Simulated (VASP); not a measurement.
Wanted: the native input for a VASP 6.6.1 run.

```
Task                   : single point
Functional             : PBE
Potentials or basis    : VASP PAW PBE potentials, release 64 (Al, P)
Cutoff                 : 520 eV
k mesh                 : 12 × 12 × 12
Occupations            : gaussian, width 0.1 eV
Spin                   : no spin polarisation
Dipole correction      : no
Further INCAR settings : ALGO = Normal; EDIFF = 1e-06; NBANDS = 18
```

The structure of Al2P3 lies in POSCAR:

```
Al2P3
1.0
    1.7764320490      1.0256235217      7.4988282891
   -1.7764320490      1.0256235217      7.4988282891
    0.0000000000     -2.0512470434      7.4988282891
Al P
2 3
Direct
    0.3967720233      0.3967720233      0.3967720233
    0.6032279767      0.6032279767      0.6032279767
    0.0000000000      0.0000000000      0.0000000000
    0.1963840145      0.1963840145      0.1963840145
    0.8036159855      0.8036159855      0.8036159855
```

One way to write it, as run:

INCAR

```
SYSTEM = Al2P3
  PREC = Accurate
  ENCUT = 520
  EDIFF = 1E-6
  ISMEAR = 0
  SIGMA = 0.1
  LREAL = .False.
  LASPH = .True.
  NELM = 100
  ALGO = Normal
  ISIF = 2
  LWAVE = .False.
  LCHARG = .False.
  GGA = PE
  NBANDS = 18
```

KPOINTS

```
regular mesh
0
Gamma
  12 12 12
  0 0 0
```

Potentials or basis: VASP PAW PBE potentials, release 64 (Al, P).

The run is started by

```console
$ cat potpaw_PBE.64/Al/POTCAR potpaw_PBE.64/P/POTCAR > POTCAR
$ mpirun -np 1 vasp_std > vasp.out
```

It gave:

```yaml
Pressure: -0.1 GPa
Largest_force: 0.020 eV/Å
Band_gap_on_the_k_mesh: zero (an odd number of electrons rules out a gap without spin polarisation)
```

Caveat: an odd number of electrons without spin polarisation forces a metal; a magnetic or distorted state may lie lower.

Wall time 51 min on 1 thread of AMD EPYC 7R13, on a shared host, peak memory 0.57 GiB.
